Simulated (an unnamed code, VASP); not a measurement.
## One calculation of Pt, two programs

The input INCAR:

```
  PREC = Accurate
  ENCUT = 520
  EDIFF = 1E-6
  ISMEAR = 0
  SIGMA = 0.15
  LREAL = False
  LASPH = True
  NELM = 60
  ALGO = Fast
  ISIF = 2
  LWAVE = False
  LCHARG = False
  GGA = PS
  NBANDS = 17
```

File KPOINTS:

```
Automatic mesh
0
Gamma
  18 18 10
```

File POSCAR:

```
Pt
1.0
    2.7888000000      0.0000000000      0.0000000000
   -1.3944000000      2.4151716461      0.0000000000
    0.0000000000      0.0000000000      4.4716000000
Pt
2
Direct
    0.6666666667      0.3333333333      0.7500000000
    0.3333333333      0.6666666667      0.2500000000
```

Input for the unnamed code:

```yaml
crystal:
  lattice:
    - [2.7888, 0.0, 0.0]
    - [-1.3944, 2.4151716461, 0.0]
    - [0.0, 0.0, 4.4716]
  atoms:
    - { symbol: Pt, position: [0.6666666667, 0.3333333333, 0.75] }
    - { symbol: Pt, position: [0.3333333333, 0.6666666667, 0.25] }
basis:
  ecutwfc: 420
kpoints:
  mp_grid: { grid: [18, 18, 10] }
hamiltonian:
  xc: pbesol
scf:
  occupations: { method: gaussian, width: 0.15 }
output:
  forces: true
  stress: true
  eigenvalues: true
  write_density: true
  write_potential: true
  elf: true
  volumetric_format: npy
```

Alike in both runs: task single point; functional PBEsol; k mesh 18 × 18 × 10; occupations gaussian, width 0.15 eV; no spin polarisation.

```csv
,VASP,unnamed code
version,VASP 6.6.1,unnamed code
potentials or method,"VASP PAW PBE potentials, release 64 (Pt)","scalar-relativistic, plane waves, PAW"
plane-wave cutoff (eV),520,420
valence electrons in the cell,20,36
```

VASP gave:

```
gap on the k mesh at the Fermi level (eV)                     : none
pressure (GPa)                                                : 1.3
traceless stress, the component that is largest in VASP (GPa) : 7.07
```

Q: Estimate the unnamed code's values.

A: gap on the k mesh at the Fermi level (eV): none; pressure (GPa): 1.7; traceless stress, the component that is largest in VASP (GPa): 7.13.

VASP's potentials were made for PBE, not for PBEsol. A gap of «none» marks a metal or a gap that the smearing closes. With one functional, cell and mesh, what is left measures potentials, basis and numerics. VASP's potentials hold 20 valence electrons a cell and the unnamed code's 36, so a difference there can come from the potentials and not from the codes.

Spin-orbit coupling is off throughout.

Run times:

|  | unnamed code | VASP |
| --- | --- | --- |
| wall time | 15 s | not given |
| run on | 1 thread | 1 core |
| processor | Arm Neoverse N1 | Intel Xeon 6975P-C (Granite Rapids) |
| launch command | `dft run input.yaml --threads 1 --pin off --max-ram 2048MiB --backend cpu --events-out ev --progress --plain --runs-dir out` | `mpirun -np 1 vasp_std > vasp.out` |

Each time is that of a single run on a host shared with other jobs, which can slow it. A time includes anything else that the run computed. The unnamed code was a development build.
